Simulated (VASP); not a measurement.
# Ni (Fd-3m) in VASP: further runs

Ni is run at these levels: r2SCAN; tasks: single point, relaxation of cell and atoms.

All numbers are computed with VASP 6.6.1; they aren't measurements. Logs are shortened: lines on timing, memory, paths and dates and some standing lists are left out, and cuts for length are marked.

**1. The cell of the first run**

Symmetry: Fd-3m, No. 227, cubic system. The conventional cell has a = 5.014 Å, b = 5.014 Å, c = 5.014 Å, α = 90.00°, β = 90.00°, γ = 90.00°. Ni (site symmetry -43m) has 4 Ni at 2.17 Å within 2.9 Å.

**2. Single point, r2SCAN**

File POSCAR:

```
Ni
1.0
    0.0000000000      2.5072019934      2.5072019934
    2.5072019934      0.0000000000      2.5072019934
    2.5072019934      2.5072019934      0.0000000000
Ni
2
Direct
    0.1250000000      0.1250000000      0.1250000000
    0.8750000000      0.8750000000      0.8750000000
```

File INCAR.step1:

```
SYSTEM = Ni
  PREC = Accurate
  ENCUT = 520
  ISMEAR = -1
  SIGMA = 0.1
  LREAL = .FALSE.
  LASPH = .TRUE.
  NELM = 80
  NBANDS = 17
  GGA = PE
  ALGO = Normal
  EDIFF = 1E-4
  LWAVE = .TRUE.
  LCHARG = .FALSE.
```

File INCAR.step2:

```
SYSTEM = Ni
  PREC = Accurate
  ENCUT = 520
  EDIFF = 1E-6
  ISMEAR = -1
  SIGMA = 0.1
  LREAL = .FALSE.
  LASPH = .TRUE.
  NELM = 80
  ALGO = Normal
  ISIF = 2
  LWAVE = .FALSE.
  LCHARG = .FALSE.
  METAGGA = R2SCAN
  LMIXTAU = .TRUE.
  NBANDS = 17
  ISTART = 1
```

File KPOINTS:

```
regular mesh
0
G
  18 18 18
  0 0 0
```

Potentials or basis: VASP PAW PBE potentials, release 64 (Ni).

Started as:

```sh
$ cat potpaw_PBE.64/Ni/POTCAR > POTCAR
$ cp INCAR.step1 INCAR
$ mpirun -np 1 vasp_std > vasp.out
$ cp INCAR.step2 INCAR
$ mpirun -np 1 vasp_std > vasp.out
```

OUTCAR:

```text
SYSTEM = Ni
   PREC = Accurate
   ENCUT = 520
   EDIFF = 1E-6
   ISMEAR = -1
   LREAL = .FALSE.
   LASPH = .TRUE.
   NELM = 80
   ISIF = 2
   METAGGA = R2SCAN
   ISTART = 1

 ion  position               nearest neighbor table
   1  0.125  0.125  0.125-   2 2.17   2 2.17   2 2.17   2 2.17
   2  0.875  0.875  0.875-   1 2.17   1 2.17   1 2.17   1 2.17

  LATTYP: Found a face centered cubic cell.
 ALAT       =     5.0144039868

  Lattice vectors:

 A1 = (   0.0000000000,   2.5072019934,   2.5072019934)
 A2 = (   2.5072019934,   0.0000000000,   2.5072019934)
 A3 = (   2.5072019934,   2.5072019934,   0.0000000000)

Analysis of symmetry for initial positions (statically):
=====================================================================
 Subroutine PRICEL returns:
 Original cell was already a primitive cell.

 Routine SETGRP: Setting up the symmetry group for a
 face centered cubic supercell.

 Subroutine GETGRP returns: Found 48 space group operations
 (whereof 12 operations were pure point group operations)
 out of a pool of 48 trial point group operations.

The static configuration has the point symmetry D_3d.
 The point group associated with its full space group is O_h .

Analysis of symmetry for dynamics (positions and initial velocities):
=====================================================================
 Subroutine PRICEL returns:
 Original cell was already a primitive cell.

 Routine SETGRP: Setting up the symmetry group for a
 face centered cubic supercell.

 Subroutine GETGRP returns: Found 48 space group operations
 (whereof 12 operations were pure point group operations)
 out of a pool of 48 trial point group operations.

The dynamic configuration has the point symmetry D_3d.
 The point group associated with its full space group is O_h .

 Subroutine INISYM returns: Found 48 space group operations
 (whereof 12 operations are pure point group operations),
 and found     1 'primitive' translations

----------------------------------------------------------------------------------------

                                     Primitive cell

  volume of cell :      31.5209

  direct lattice vectors                    reciprocal lattice vectors
     0.000000000  2.507201993  2.507201993    -0.199425496  0.199425496  0.199425496
     2.507201993  0.000000000  2.507201993     0.199425496 -0.199425496  0.199425496
     2.507201993  2.507201993  0.000000000     0.199425496  0.199425496 -0.199425496

  length of vectors
     3.545719063  3.545719063  3.545719063     0.345415091  0.345415091  0.345415091

  position of ions in fractional coordinates (direct lattice)
     0.125000000  0.125000000  0.125000000
     0.875000000  0.875000000  0.875000000

  ion indices of the primitive-cell ions
   primitive index   ion index
                 1           1
                 2           2

----------------------------------------------------------------------------------------

 KPOINTS: regular mesh

Automatic generation of k-mesh.
 Grid dimensions read from file:
 generate k-points for:   18   18   18

 Generating k-lattice:

  Cartesian coordinates                     Fractional coordinates (reciprocal lattice)
    -0.011079194  0.011079194  0.011079194     0.055555556  0.000000000  0.000000000
     0.011079194 -0.011079194  0.011079194     0.000000000  0.055555556  0.000000000
     0.011079194  0.011079194 -0.011079194     0.000000000  0.000000000  0.055555556

  Length of vectors
     0.019189727  0.019189727  0.019189727

  Shift w.r.t. Gamma in fractional coordinates (k-lattice)
     0.000000000  0.000000000  0.000000000

 Subroutine IBZKPT returns following result:
 ===========================================

 Found    195 irreducible k-points:

 Following reciprocal coordinates:
            Coordinates               Weight
  0.000000  0.000000  0.000000      1.000000
  0.055556  0.000000  0.000000      8.000000
  0.111111  0.000000  0.000000      8.000000
  0.166667  0.000000  0.000000      8.000000
  0.222222  0.000000  0.000000      8.000000
  0.277778  0.000000  0.000000      8.000000
[... 16 lines left out ...]
 -0.277778  0.055556  0.000000     24.000000
 -0.222222  0.055556  0.000000     24.000000
 [... further k-points ...]
   k-points           NKPTS =    195   k-points in BZ     NKDIM =    195   number of bands    NBANDS=     17
   number of dos      NEDOS =    301   number of ions     NIONS =      2
   total plane-waves  NPLWV =  21952
   dimension x,y,z NGX =    28 NGY =   28 NGZ =   28
   dimension x,y,z NGXF=    56 NGYF=   56 NGZF=   56
   ions per type =               2
   NGX,Y,Z   is equivalent  to a cutoff of  13.13, 13.13, 13.13 a.u.
   NGXF,Y,Z  is equivalent  to a cutoff of  26.26, 26.26, 26.26 a.u.
 SYSTEM =  Ni
   PREC   = accura    normal or accurate (medium, high low for compatibility)
   ISTART =      1    job   : 0-new  1-cont  2-samecut
   ICHARG =      0    charge: 1-file 2-atom 10-const
   ISPIN  =      1    spin polarized calculation?
   LNONCOLLINEAR =      F non collinear calculations
   LSORBIT =      F    spin-orbit coupling
   LASPH  =      T    aspherical Exc in radial PAW
   ENCUT  =  520.0 eV  38.22 Ry    6.18 a.u.   6.59  6.59  6.59*2*pi/ulx,y,z
   NELM   =     80;   NELMIN=  2; NELMDL=  0     # of ELM steps
   EDIFF  = 0.1E-05   stopping-criterion for ELM
   LREAL  =      F    real-space projection
   EDIFFG = 0.1E-04   stopping-criterion for IOM
   NSW    =      0    number of steps for IOM
   IBRION =     -1    ionic relax: 0-MD 1-quasi-New 2-CG
   NFREE  =      0    steps in history (QN), initial steepest desc. (CG)
   ISIF   =      2    stress and relaxation
   ISYM   =      2    0-nonsym 1-usesym 2-fastsym
   POTIM  = 0.5000    time-step for ionic-motion
   TEBEG  =    0.0;   TEEND  =   0.0 temperature during run
   PSTRESS=    0.0 pullay stress
   NELECT =      20.0000    total number of electrons
   NUPDOWN=      -1.0000    fix difference up-down
   EMIN   =  10.00;   EMAX   =-10.00  energy-range for DOS
   EFERMI =   0.00;   METHOD = LEGACY
   ISMEAR =    -1;   SIGMA  =   0.10  broadening in eV -4-tet -1-fermi 0-gaus
   EFERMI_NEDOS =   21; number of points for ismear=-14 and -15
   IALGO  =     38    algorithm
   IMIX   =      4    mixing-type and parameters
     AMIX     =   0.40;   BMIX     =  1.00
     AMIX_MAG =   1.60;   BMIX_MAG =  1.00
  volume/ion in A,a.u.               =      15.76       106.36
  Fermi-wavevector in a.u.,A,eV,Ry     =   1.406756  2.658384 26.925427  1.978963
  Thomas-Fermi vector in A             =   2.529084
   LORBIT       =      0    0 simple, 1 ext, 2 COOP (PROOUT), +10 PAW based schemes
   METAGGA = R2SCAN    functional components
   LHFCALC =     F    Hartree Fock is set to
   AEXX    =    0.0000 exact exchange contribution
   IVDW    =     0    specifies the selected vdW correction
   LEPSILON=     F    determine dielectric tensor
   LRPA    =     F    only Hartree local field effects (RPA)
 non-spin polarized calculation
  energy-cutoff  :      520.00
  volume of cell :       31.52
 maximum number of plane-waves:       877
   NGX = 13   NGY = 13   NGZ = 13

 number of electron      19.9999989 magnetization

 Free energy of the ion-electron system (eV)
  ---------------------------------------------------
  ext. energy  EPLUGINS =         0.00000000
  ---------------------------------------------------
  free energy    TOTEN  =       -21.16089155 eV

  energy without entropy =      -20.95460153  energy(sigma->0) =      -21.05774654

 E-fermi :   4.8647     XC(G=0): -11.5885

 val. band max:        4.8635963315   @ k =  -0.3333   0.3889   0.1111
 cond. band min:       4.8653373822   @ k =  -0.2778   0.3889   0.1111
 fundamental gap:      0.0017410506
 Fermi energy:         4.8647423033

 k-point     1 :       0.0000    0.0000    0.0000
  band No.  band energies     occupation
      1      -1.9266      2.00000
      2       2.0098      2.00000
      3       2.0098      2.00000
      4       2.0707      2.00000
      5       2.0707      2.00000
      6       2.0707      2.00000
[... 9 lines left out ...]
     16      18.1743      0.00000
     17      18.1743      0.00000

 k-point     2 :       0.0556    0.0000    0.0000
  band No.  band energies     occupation
      1      -1.8672      2.00000
      2       1.9517      2.00000
      3       1.9517      2.00000
      4       2.0735      2.00000
      5       2.1415      2.00000
      6       2.1415      2.00000
[... 9 lines left out ...]
     16      18.7262      0.00000
     17      18.9863      0.00000

 k-point     3 :       0.1111    0.0000    0.0000
  band No.  band energies     occupation
      1      -1.6906      2.00000
      2       1.8903      2.00000
      3       1.8903      2.00000
      4       2.0829      2.00000
      5       2.2376      2.00000
      6       2.2376      2.00000
[... 9 lines left out ...]
     16      19.4677      0.00000
     17      19.4677      0.00000

 k-point     4 :       0.1667    0.0000    0.0000
  band No.  band energies     occupation
      1      -1.4012      2.00000
      2       1.8511      2.00000
      3       1.8512      2.00000
      4       2.1016      2.00000
      5       2.3229      2.00000
      6       2.3229      2.00000
[... 9 lines left out ...]
     16      19.9982      0.00000
     17      19.9982      0.00000

 k-point     5 :       0.2222    0.0000    0.0000
  band No.  band energies     occupation
      1      -1.0082      2.00000
      2       1.8376      2.00000
      3       1.8376      2.00000
      4       2.1321      2.00000
      5       2.3792      2.00000
      6       2.3792      2.00000
[... 9 lines left out ...]
     16      19.8881      0.00000
     17      19.8881      0.00000

 k-point     6 :       0.2778    0.0000    0.0000
  band No.  band energies     occupation
      1      -0.5284      2.00000
      2       1.8501      2.00000
      3       1.8502      2.00000
      4       2.1735      2.00000
      5       2.3934      2.00000
      6       2.3934      2.00000
[... 9 lines left out ...]
     16      19.4561      0.00000
     17      19.4562      0.00000

 k-point     7 :       0.3333    0.0000    0.0000
  band No.  band energies     occupation
      1       0.0073      2.00000
      2       1.8876      2.00000
      3       1.8876      2.00000
      4       2.2130      2.00000
      5       2.3635      2.00000
      6       2.3635      2.00000
[... 9 lines left out ...]
     16      19.0389      0.00000
     17      19.0389      0.00000

 k-point     8 :       0.3889    0.0000    0.0000
  band No.  band energies     occupation
      1       0.5417      2.00000
      2       1.9470      2.00000
      3       1.9470      2.00000
      4       2.2161      2.00000
      5       2.2991      2.00000
      6       2.2991      2.00000
[... 9 lines left out ...]
     16      18.7201      0.00000
     17      18.7201      0.00000
[... 203 lines left out ...]
      1       1.1699      2.00000
      2       1.9309      2.00000
      3       2.0641      2.00000
      4       2.1263      2.00000
      5       2.2003      2.00000
      6       2.2740      2.00000
[... 9 lines left out ...]
     16      18.7932      0.00000
     17      19.4806      0.00000

 k-point    20 :      -0.4444    0.0556    0.0000
  band No.  band energies     occupation
      1       1.1070      2.00000
      2       1.9794      2.00000
      3       1.9846      2.00000
      4       2.1447      2.00000
      5       2.2245      2.00000
      6       2.2828      2.00000
[... 9 lines left out ...]
     16      18.6507      0.00000
     17      19.5097      0.00000

 k-point    21 :      -0.3889    0.0556    0.0000
  band No.  band energies     occupation
      1       0.7424      2.00000
      2       1.8976      2.00000
      3       2.0075      2.00000
      4       2.1707      2.00000
      5       2.2529      2.00000
      6       2.3676      2.00000
[... 9 lines left out ...]
     16      18.6288      0.00000
     17      19.5829      0.00000

 k-point    22 :      -0.3333    0.0556    0.0000
  band No.  band energies     occupation
      1       0.2332      2.00000
      2       1.8312      2.00000
      3       1.9716      2.00000
      4       2.1940      2.00000
      5       2.2972      2.00000
      6       2.4360      2.00000
[... 9 lines left out ...]
     16      18.7283      0.00000
     17      19.7006      0.00000

 k-point    23 :      -0.2778    0.0556    0.0000
  band No.  band energies     occupation
      1      -0.3065      2.00000
      2       1.7864      2.00000
      3       1.9337      2.00000
      4       2.1737      2.00000
      5       2.3327      2.00000
      6       2.4722      2.00000
[... 9 lines left out ...]
     16      18.9390      0.00000
     17      19.8662      0.00000

 k-point    24 :      -0.2222    0.0556    0.0000
  band No.  band energies     occupation
      1      -0.8071      2.00000
      2       1.7668      2.00000
      3       1.9121      2.00000
      4       2.1386      2.00000
      5       2.3376      2.00000
      6       2.4642      2.00000
[... 9 lines left out ...]
     16      19.2048      0.00000
     17      20.0870      0.00000

 [... further k-points ...]
[... 5 lines left out ...]
  --------------------------------------------------------------------------------------
  -------------------------------------------------------------------------------------
  Total        0.0142065      0.0142065      0.0142065     -0.0000000      0.0000000      0.0000000
  in kB        0.7221037      0.7221037      0.7221037     -0.0000000      0.0000000      0.0000000
  external PRESSURE =       0.7221037 kB  Pullay stress =       0.0000000 kB

 VOLUME and BASIS-vectors are now :
 -----------------------------------------------------------------------------
  energy-cutoff  :      520.00
  volume of cell :       31.52
      direct lattice vectors                 reciprocal lattice vectors
     0.000000000  2.507201993  2.507201993    -0.199425496  0.199425496  0.199425496
     2.507201993  0.000000000  2.507201993     0.199425496 -0.199425496  0.199425496
     2.507201993  2.507201993  0.000000000     0.199425496  0.199425496 -0.199425496

 POSITION                                       TOTAL-FORCE (eV/Angst)
 -----------------------------------------------------------------------------------
      0.62680      0.62680      0.62680         0.000000     -0.000000      0.000000
      4.38760      4.38760      4.38760        -0.000000      0.000000     -0.000000
 -----------------------------------------------------------------------------------
    total drift:                                0.000000      0.000000     -0.000000

  FREE ENERGIE OF THE ION-ELECTRON SYSTEM (eV)
  ---------------------------------------------------
  free  energy   TOTEN  =       -21.1608915494 eV

  energy  without entropy=      -20.9546015327  energy(sigma->0) =      -21.05774654
```

It took 5.1 min on 1 thread of Intel Xeon Platinum 8488C (Sapphire Rapids), shared host; peak memory 0.22 GiB.

Results:

| Property | Result |
| --- | --- |
| Free energy | -21.1609 eV |
| Pressure | 0.1 GPa |
| Band gap on the k mesh | zero (band 10 reaches 4.95 eV, above the bottom of band 11 at 4.63 eV) |

Levels at points of the mesh, in eV from the Fermi level:
| k point | band 8 | band 9 | band 10 | band 11 | band 12 | band 13 |
| --- | --- | --- | --- | --- | --- | --- |
| (0.00, 0.00, 0.00) | -1.15 | -1.15 | -0.11 | -0.11 | 12.81 | 12.81 |
| (0.50, 0.00, 0.00) | -0.83 | -0.83 | -0.24 | -0.24 | 1.03 | 9.38 |
| (0.50, 0.50, 0.00) | -1.43 | -0.09 | -0.09 | 1.53 | 1.53 | 4.90 |

Caveat: the PAW data sets were made with another functional, which shifts forces and pressure a little; the run has no spin polarisation.

(Continued in part 2 of 3.)
